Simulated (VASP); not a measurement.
FeGe: single point with PBEsol

Crystal: FeGe.

```
Ge Fe
1.0
     4.68900    0.00000    0.00000
     0.00000    4.68900    0.00000
     0.00000    0.00000    4.68900
Ge Fe
4 4
Direct
  0.15800 0.34200 0.65800
  0.34200 0.65800 0.15800
  0.65800 0.15800 0.34200
  0.84200 0.84200 0.84200
  0.86500 0.63500 0.36500
  0.63500 0.36500 0.86500
  0.36500 0.86500 0.63500
  0.13500 0.13500 0.13500
```

| Property | Result |
| --- | --- |
| Program | VASP 6.6.1 |
| Task | single point |
| Functional | PBEsol |
| Potentials or basis | VASP PAW PBE potentials, release 64 (Ge_d, Fe) |
| Cutoff | 520 eV |
| k mesh | 5 × 5 × 5 |
| Occupations | fermi-dirac, width 0.05 eV |
| Spin | collinear spin, ferromagnetic start |
| Starting moments | [0.0, 0.0, 0.0, 0.0, 3.75, 3.75, 3.75, 3.75] μB |
| Fixed moment | 15 μB |
| Dipole correction | no |
| Further INCAR settings | ALGO = Normal; EDIFF = 1e-06; NBANDS = 58 |

```json
{
  "Pressure": "29.1 GPa",
  "Largest force": "1.168 eV/Å",
  "Net moment": "15.00 μB per cell",
  "Site moments": "Ge +0.29; Fe +3.24 μB",
  "Valence electrons inside the program's atomic spheres": "Ge 12.58; Fe 7.16"
}
```

Forces on the atoms (eV/Å):
```
Ge  -0.221  0.221 -0.221
Ge   0.221 -0.221 -0.221
Ge  -0.221 -0.221  0.221
Ge   0.221  0.221  0.221
Fe  -0.675  0.675 -0.675
Fe   0.675 -0.675 -0.675
Fe  -0.675 -0.675  0.675
Fe   0.675  0.675  0.675
```

It took 2.4 min on 1 thread of AMD EPYC 7R13 Processor (Zen 3) (shared host), peak memory 0.26 GiB.

Caveat: the cell stands under pressure; the PAW data sets were made with another functional, which shifts forces and pressure a little; the total moment is fixed, so each spin has its own Fermi level and the state may be an excited one.
